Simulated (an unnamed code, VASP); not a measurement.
# Y2Ge3: VASP beside the unnamed code

Contents of POSCAR:

```
Y2Ge3
1.0
    4.3924264328      0.0000000000      0.0000000000
   -2.1962132164      3.8039528751      0.0000000000
    0.0000000000      0.0000000000      7.1072950000
Y Ge
2 3
Direct
    0.0000000000      0.0000000000      0.2700710000
    0.0000000000      0.0000000000      0.7299290000
    0.6666666667      0.3333333333      0.0000000000
    0.6666666667      0.3333333333      0.5000000000
    0.3333333333      0.6666666667      0.0000000000
```

INCAR.step1

```
PREC = Accurate ; ENCUT = 520
ISMEAR = -1 ; SIGMA = 0.05
LREAL = F ; LASPH = T
NELM = 80 ; NBANDS = 40
GGA = PE ; ALGO = Normal
EDIFF = 1E-4 ; LWAVE = T
LCHARG = F
```

File INCAR.step2:

```
PREC = Accurate ; ENCUT = 520
EDIFF = 1E-6 ; ISMEAR = -1
SIGMA = 0.05 ; LREAL = F
LASPH = T ; NELM = 80
ALGO = Normal ; ISIF = 2
LWAVE = F ; LCHARG = T
METAGGA = R2SCAN ; LMIXTAU = T
LELF = T ; LVHAR = T
NBANDS = 40 ; ISTART = 1
```

File KPOINTS:

```
Automatic mesh
0
Gamma
  7 7 4
```

input.yaml

```yaml
crystal:
  lattice:
    - [4.3924264328, 0.0, 0.0]
    - [-2.1962132164, 3.8039528751, 0.0]
    - [0.0, 0.0, 7.107295]
  atoms:
    - { symbol: "Y", position: [0.0, 0.0, 0.270071] }
    - { symbol: "Y", position: [0.0, 0.0, 0.729929] }
    - { symbol: Ge, position: [0.6666666667, 0.3333333333, 0.0] }
    - { symbol: Ge, position: [0.6666666667, 0.3333333333, 0.5] }
    - { symbol: Ge, position: [0.3333333333, 0.6666666667, 0.0] }
hamiltonian:
  xc: r2scan
  pseudopotentials: { kind: paw }
kpoints:
  mp_grid: { grid: [7, 7, 4] }
scf:
  occupations: { method: fermi_dirac, width: 0.05 }
  n_extra_bands: 12
output:
  forces: true
  stress: true
  eigenvalues: true
  dos: { projected: true, de: 0.05, nscf_kmesh: { grid: [11, 11, 6] } }
```

Alike in both runs: functional r2SCAN; k mesh 7 × 7 × 4; occupations fermi-dirac, width 0.05 eV; no spin polarisation.

```csv
,VASP,unnamed code
version,VASP 6.6.1,unnamed code
potentials or method,"VASP PAW PBE potentials, release 64 (Y_sv, Ge_d)",unnamed-code PAW
plane-wave cutoff (eV),520,500
valence electrons in the cell,64,64
task,single point,projected density of states
```

```tsv
	VASP	unnamed code	unnamed code less VASP
gap on the k mesh at the Fermi level (eV)	none	none	-
pressure (GPa)	-0.6	-0.5	+0.06
traceless stress, the component that is largest in VASP (GPa)	0.56	0.57	+0.010
rms of the force components (eV/Å)	0.050	0.048	-0.0020
```

VASP's potentials were made for PBE, not for r2SCAN. Atom by atom the forces differ by 0.002 eV/Å (rms over components). A gap of «none» marks a metal or a gap that the smearing closes.

Cost of the runs:

|  | VASP | unnamed code |
| --- | --- | --- |
| wall time | not given | 38 s |
| run on | 1 core | 2 threads |
| processor | Intel Xeon 6975P-C (Granite Rapids) | Arm Neoverse V2 |
| launch command | `mpirun -np 1 vasp_std > vasp.out` | `dft run input.yaml --threads 2 --pin off --max-ram 5632MiB --backend cpu --events-out ev --progress --plain --runs-dir out` |

Each time is that of a single run on a host shared with other jobs, which can slow it. A run may also have computed things that aren't shown. The unnamed code was a development build.
